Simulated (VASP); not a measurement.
# Ga (Im-3m) in VASP: single point with PBE

Aim: the single point of Ga with PBE.

Everything below comes from runs of VASP 6.6.1. Logs are shortened: lines on timing, memory, paths and dates and some standing lists are left out, and cuts for length are marked.

## 1. The cell of the first run

It takes space group Im-3m (No. 229, cubic). Conventional cell: a = 2.698 Å, b = 2.698 Å, c = 2.698 Å, α = 90.00°, β = 90.00°, γ = 90.00°. Within 3.1 Å of Ga (site symmetry m-3m) lie 14 Ga at 2.34 to 2.70 Å.

This isn't the form of Ga at room conditions, which is orthorhombic.

## 2. Single point, PBE (9.82 Å³/atom)

Contents of INCAR:

```
  ALGO = Normal
  EDIFF = 1E-6
  ENCUT = 500
  GGA = PE
  GGA_COMPAT = False
  ISIF = 2
  ISMEAR = -1
  LASPH = True
  LCHARG = True
  LELF = True
  LREAL = False
  LVHAR = True
  LWAVE = False
  NBANDS = 12
  NELM = 120
  PREC = Accurate
  SIGMA = 0.1
```

Contents of KPOINTS:

```
k-points
0
Gamma
  20 20 20
```

Contents of POSCAR:

```
Ga
1.0
   -1.3487991011      1.3487991011      1.3487991011
    1.3487991011     -1.3487991011      1.3487991011
    1.3487991011      1.3487991011     -1.3487991011
Ga
1
Direct
    0.0000000000      0.0000000000      0.0000000000
```

Potentials or basis: VASP PAW PBE potentials, release 64 (Ga_d).

Run with:

```sh
$ cat potpaw_PBE.64/Ga_d/POTCAR > POTCAR
$ mpirun -np 1 vasp_std > vasp.out
```

OUTCAR:

```text
EDIFF = 1E-6
   ENCUT = 500
   GGA = PE
   ISIF = 2
   ISMEAR = -1
   LASPH = True
   LREAL = False
   NELM = 120
   PREC = Accurate

 ion  position               nearest neighbor table
   1  0.000  0.000  0.000-

  LATTYP: Found a body centered cubic cell.
 ALAT       =     2.6975982022

  Lattice vectors:

 A1 = (  -1.3487991011,   1.3487991011,   1.3487991011)
 A2 = (   1.3487991011,  -1.3487991011,   1.3487991011)
 A3 = (   1.3487991011,   1.3487991011,  -1.3487991011)

Analysis of symmetry for initial positions (statically):
=====================================================================
 Subroutine PRICEL returns:
 Original cell was already a primitive cell.

 Routine SETGRP: Setting up the symmetry group for a
 body centered cubic supercell.

 Subroutine GETGRP returns: Found 48 space group operations
 (whereof 48 operations were pure point group operations)
 out of a pool of 48 trial point group operations.

The static configuration has the point symmetry O_h .

Analysis of symmetry for dynamics (positions and initial velocities):
=====================================================================
 Subroutine PRICEL returns:
 Original cell was already a primitive cell.

 Routine SETGRP: Setting up the symmetry group for a
 body centered cubic supercell.

 Subroutine GETGRP returns: Found 48 space group operations
 (whereof 48 operations were pure point group operations)
 out of a pool of 48 trial point group operations.

The dynamic configuration has the point symmetry O_h .

 Subroutine INISYM returns: Found 48 space group operations
 (whereof 48 operations are pure point group operations),
 and found     1 'primitive' translations

----------------------------------------------------------------------------------------

                                     Primitive cell

  volume of cell :       9.8153

  direct lattice vectors                    reciprocal lattice vectors
    -1.348799101  1.348799101  1.348799101     0.000000000  0.370700128  0.370700128
     1.348799101 -1.348799101  1.348799101     0.370700128  0.000000000  0.370700128
     1.348799101  1.348799101 -1.348799101     0.370700128  0.370700128  0.000000000

  length of vectors
     2.336188572  2.336188572  2.336188572     0.524249149  0.524249149  0.524249149

  position of ions in fractional coordinates (direct lattice)
     0.000000000  0.000000000  0.000000000

  ion indices of the primitive-cell ions
   primitive index   ion index
                 1           1

----------------------------------------------------------------------------------------

 KPOINTS: k-points

Automatic generation of k-mesh.
 Grid dimensions read from file:
 generate k-points for:   20   20   20

 Generating k-lattice:

  Cartesian coordinates                     Fractional coordinates (reciprocal lattice)
     0.000000000  0.018535006  0.018535006     0.050000000  0.000000000  0.000000000
     0.018535006  0.000000000  0.018535006     0.000000000  0.050000000  0.000000000
     0.018535006  0.018535006  0.000000000     0.000000000  0.000000000  0.050000000

  Length of vectors
     0.026212457  0.026212457  0.026212457

  Shift w.r.t. Gamma in fractional coordinates (k-lattice)
     0.000000000  0.000000000  0.000000000

 Subroutine IBZKPT returns following result:
 ===========================================

 Found    256 irreducible k-points:

 Following reciprocal coordinates:
            Coordinates               Weight
  0.000000  0.000000  0.000000      1.000000
  0.050000  0.000000  0.000000     12.000000
  0.100000  0.000000  0.000000     12.000000
  0.150000  0.000000  0.000000     12.000000
  0.200000  0.000000  0.000000     12.000000
  0.250000  0.000000  0.000000     12.000000
[... 16 lines left out ...]
  0.200000  0.100000 -0.000000     48.000000
  0.250000  0.100000  0.000000     48.000000
 [... further k-points ...]
   k-points           NKPTS =    256   k-points in BZ     NKDIM =    256   number of bands    NBANDS=     12
   number of dos      NEDOS =    301   number of ions     NIONS =      1
   total plane-waves  NPLWV =   5832
   dimension x,y,z NGX =    18 NGY =   18 NGZ =   18
   dimension x,y,z NGXF=    36 NGYF=   36 NGZF=   36
   ions per type =               1
   NGX,Y,Z   is equivalent  to a cutoff of  12.81, 12.81, 12.81 a.u.
   NGXF,Y,Z  is equivalent  to a cutoff of  25.62, 25.62, 25.62 a.u.
 SYSTEM =  unknown system
   PREC   = accura    normal or accurate (medium, high low for compatibility)
   ISTART =      0    job   : 0-new  1-cont  2-samecut
   ICHARG =      2    charge: 1-file 2-atom 10-const
   ISPIN  =      1    spin polarized calculation?
   LNONCOLLINEAR =      F non collinear calculations
   LSORBIT =      F    spin-orbit coupling
   LASPH  =      T    aspherical Exc in radial PAW
   ENCUT  =  500.0 eV  36.75 Ry    6.06 a.u.   4.26  4.26  4.26*2*pi/ulx,y,z
   NELM   =    120;   NELMIN=  2; NELMDL= -5     # of ELM steps
   EDIFF  = 0.1E-05   stopping-criterion for ELM
   LREAL  =      F    real-space projection
   EDIFFG = 0.1E-04   stopping-criterion for IOM
   NSW    =      0    number of steps for IOM
   IBRION =     -1    ionic relax: 0-MD 1-quasi-New 2-CG
   NFREE  =      0    steps in history (QN), initial steepest desc. (CG)
   ISIF   =      2    stress and relaxation
   ISYM   =      2    0-nonsym 1-usesym 2-fastsym
   POTIM  = 0.5000    time-step for ionic-motion
   TEBEG  =    0.0;   TEEND  =   0.0 temperature during run
   PSTRESS=    0.0 pullay stress
   NELECT =      13.0000    total number of electrons
   NUPDOWN=      -1.0000    fix difference up-down
   EMIN   =  10.00;   EMAX   =-10.00  energy-range for DOS
   EFERMI =   0.00;   METHOD = LEGACY
   ISMEAR =    -1;   SIGMA  =   0.10  broadening in eV -4-tet -1-fermi 0-gaus
   EFERMI_NEDOS =   21; number of points for ismear=-14 and -15
   IALGO  =     38    algorithm
   IMIX   =      4    mixing-type and parameters
     AMIX     =   0.40;   BMIX     =  1.00
     AMIX_MAG =   1.60;   BMIX_MAG =  1.00
  volume/ion in A,a.u.               =       9.82        66.24
  Fermi-wavevector in a.u.,A,eV,Ry     =   1.797858  3.397459 43.978014  3.232293
  Thomas-Fermi vector in A             =   2.859115
   LORBIT       =      0    0 simple, 1 ext, 2 COOP (PROOUT), +10 PAW based schemes
   GGA     = PE    functional components
   LHFCALC =     F    Hartree Fock is set to
   AEXX    =    0.0000 exact exchange contribution
   IVDW    =     0    specifies the selected vdW correction
   LEPSILON=     F    determine dielectric tensor
   LRPA    =     F    only Hartree local field effects (RPA)
 non-spin polarized calculation
  energy-cutoff  :      500.00
  volume of cell :        9.82
 maximum number of plane-waves:       258
 NGX is ok and might be reduce to    18

 number of electron      13.0000001 magnetization

 Free energy of the ion-electron system (eV)
  ---------------------------------------------------
  ext. energy  EPLUGINS =         0.00000000
  ---------------------------------------------------
  free energy    TOTEN  =        -0.34541444 eV

  energy without entropy =       -0.33659921  energy(sigma->0) =       -0.34100682

 E-fermi :  14.3339     XC(G=0): -14.7428

 val. band max:       14.2509036047   @ k =   0.5000   0.5000   0.4000
 cond. band min:      14.3527321346   @ k =  -0.4000   0.4000   0.2000
 fundamental gap:      0.1018285299
 Fermi energy:        14.3338907303

 k-point     1 :       0.0000    0.0000    0.0000
  band No.  band energies     occupation
      1      -3.7430      2.00000
      2      -2.5641      2.00000
      3      -2.5641      2.00000
      4      -2.5641      2.00000
      5      -1.7930      2.00000
      6      -1.7930      2.00000
      7      36.1161      0.00000
      8      36.1161      0.00000
      9      36.1161      0.00000
     10      37.4650      0.00000
     11      37.4650      0.00000
     12      37.4650      0.00000

 k-point     2 :       0.0500    0.0000    0.0000
  band No.  band energies     occupation
      1      -3.6360      2.00000
      2      -2.5751      2.00000
      3      -2.5601      2.00000
      4      -2.5354      2.00000
      5      -1.8037      2.00000
      6      -1.7924      2.00000
      7      34.2812      0.00000
      8      35.6166      0.00000
      9      35.6265      0.00000
     10      36.2443      0.00000
     11      36.6815      0.00000
     12      37.0365      0.00000

 k-point     3 :       0.1000    0.0000    0.0000
  band No.  band energies     occupation
      1      -3.3335      2.00000
      2      -2.6070      2.00000
      3      -2.5341      2.00000
      4      -2.4515      2.00000
      5      -1.8303      2.00000
      6      -1.7906      2.00000
      7      30.9631      0.00000
      8      34.1511      0.00000
      9      34.3642      0.00000
     10      34.6261      0.00000
     11      36.0256      0.00000
     12      37.2167      0.00000

 k-point     4 :       0.1500    0.0000    0.0000
  band No.  band energies     occupation
      1      -2.9762      2.00000
      2      -2.6566      2.00000
      3      -2.3606      2.00000
      4      -2.3189      2.00000
      5      -1.8541      2.00000
      6      -1.7874      2.00000
      7      27.5900      0.00000
      8      32.5467      0.00000
      9      32.5641      0.00000
     10      33.6034      0.00000
     11      35.3904      0.00000
     12      37.8227      0.00000

 k-point     5 :       0.2000    0.0000    0.0000
  band No.  band energies     occupation
      1      -2.8781      2.00000
      2      -2.7187      2.00000
      3      -2.1482      2.00000
      4      -1.9430      2.00000
      5      -1.7826      2.00000
      6      -1.6534      2.00000
      7      24.3223      0.00000
      8      30.8898      0.00000
      9      31.1125      0.00000
     10      32.6816      0.00000
     11      34.8343      0.00000
     12      38.7086      0.00000
[... 228 lines left out ...]
      1      -2.8210      2.00000
      2      -2.5918      2.00000
      3      -2.5550      2.00000
      4      -2.0233      2.00000
      5      -1.8934      2.00000
      6      -1.7130      2.00000
      7      27.5862      0.00000
      8      28.1355      0.00000
      9      31.5827      0.00000
     10      35.1886      0.00000
     11      36.6570      0.00000
     12      38.2506      0.00000

 k-point    22 :       0.1500    0.1000    0.0000
  band No.  band energies     occupation
      1      -2.8033      2.00000
      2      -2.6526      2.00000
      3      -2.3462      2.00000
      4      -1.9227      2.00000
      5      -1.8239      2.00000
      6      -1.2198      2.00000
      7      24.5696      0.00000
      8      26.5627      0.00000
      9      30.2161      0.00000
     10      34.6784      0.00000
     11      36.9347      0.00000
     12      38.5516      0.00000

 k-point    23 :       0.2000    0.1000   -0.0000
  band No.  band energies     occupation
      1      -2.8671      2.00000
      2      -2.7333      2.00000
      3      -2.1272      2.00000
      4      -1.9319      2.00000
      5      -1.7810      2.00000
      6      -0.2675      2.00000
      7      21.4709      0.00000
      8      25.3840      0.00000
      9      28.9969      0.00000
     10      34.0176      0.00000
     11      37.2525      0.00000
     12      38.7103      0.00000

 k-point    24 :       0.2500    0.1000    0.0000
  band No.  band energies     occupation
      1      -2.9568      2.00000
      2      -2.8122      2.00000
      3      -1.9410      2.00000
      4      -1.9215      2.00000
      5      -1.7394      2.00000
      6       0.9449      2.00000
      7      18.5217      0.00000
      8      24.4015      0.00000
      9      27.9605      0.00000
     10      33.4244      0.00000
     11      37.1409      0.00000
     12      39.4809      0.00000

 [... further k-points ...]

------------------------ aborting loop because EDIFF is reached ----------------------------------------

  FORCE on cell =-STRESS in cart. coord.  units (eV):
  Direction    XX          YY          ZZ          XY          YZ          ZX
  --------------------------------------------------------------------------------------
  -------------------------------------------------------------------------------------
  Total       10.0477918     10.0477918     10.0477918      0.0000000      0.0000000      0.0000000
  in kB     1640.1343175   1640.1343175   1640.1343175      0.0000000      0.0000000      0.0000000
  external PRESSURE =    1640.1343175 kB  Pullay stress =       0.0000000 kB

 VOLUME and BASIS-vectors are now :
 -----------------------------------------------------------------------------
  energy-cutoff  :      500.00
  volume of cell :        9.82
      direct lattice vectors                 reciprocal lattice vectors
    -1.348799101  1.348799101  1.348799101     0.000000000  0.370700128  0.370700128
     1.348799101 -1.348799101  1.348799101     0.370700128  0.000000000  0.370700128
     1.348799101  1.348799101 -1.348799101     0.370700128  0.370700128  0.000000000

 POSITION                                       TOTAL-FORCE (eV/Angst)
 -----------------------------------------------------------------------------------
      0.00000      0.00000      0.00000         0.000000     -0.000000      0.000000
 -----------------------------------------------------------------------------------
    total drift:                                0.000000      0.000000      0.000000

  FREE ENERGIE OF THE ION-ELECTRON SYSTEM (eV)
  ---------------------------------------------------
  free  energy   TOTEN  =        -0.3454144378 eV

  energy  without entropy=       -0.3365992070  energy(sigma->0) =       -0.34100682
```

Wall time 13 s (1 thread of Intel Xeon (Emerald Rapids), shared host); peak memory 0.14 GiB.

Results:

* Free energy: -0.3454 eV
* Pressure: 164.0 GPa
* Band gap on the k mesh: zero (an odd number of electrons rules out a gap without spin polarisation)

Levels at points of the mesh, in eV from the Fermi level:
```csv
k point,band 4,band 5,band 6,band 7,band 8,band 9
"(0.00, 0.00, 0.00)",-16.90,-16.13,-16.13,21.78,21.78,21.78
"(0.50, 0.00, 0.00)",-16.08,-15.62,-8.08,-4.88,11.54,12.54
"(0.50, 0.50, 0.50)",-15.74,-15.74,1.45,1.45,1.45,6.54
```

Caveat: the cell stands under pressure.

The gap in the log of VASP goes by the Fermi energy; the results here count the filled bands.